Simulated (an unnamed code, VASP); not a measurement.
**One calculation of Hg, two programs**

```xyz
2
Lattice="-2.9561 2.9561 1.5741 2.9561 -2.9561 1.5741 2.9561 2.9561 -1.5741" Properties=species:S:1:pos:R:3 pbc="T T T"
Hg    0.0000   -1.4781   -0.3935
Hg    0.0000    1.4781    0.3935
```

Change from the starting cell: volume scaled by 0.95, LAPW.

Alike in both runs: task single point; functional PBE; k mesh 14 × 14 × 14; occupations fermi-dirac, width 0.1 eV; no spin polarisation.

|  | VASP | unnamed code |
| --- | --- | --- |
| version | VASP 6.6.1 | unnamed code |
| potentials or method | VASP PAW PBE potentials, release 64 (Hg), cutoff 520 eV | all-electron LAPW, scalar-relativistic |

The unnamed code gave:

* pressure (GPa): 1.0

Question: Estimate VASP's values.

Answer: Pressure (GPa): 1.2.

The unnamed code ran all-electron here, and VASP with PAW potentials.

Neither program's run includes spin-orbit coupling.

Run times:

- unnamed code: 95 s of wall time on 1 thread of an Arm Neoverse V1, started by `dft run input.yaml --threads 1 --pin off --max-ram 2048MiB --backend cpu --events-out ev --progress --plain --runs-dir out`.

Each time is that of a single run on a shared host, so it is rough. A run may also have computed things that aren't shown. The unnamed code was a development build. These times show the scale of the cost.
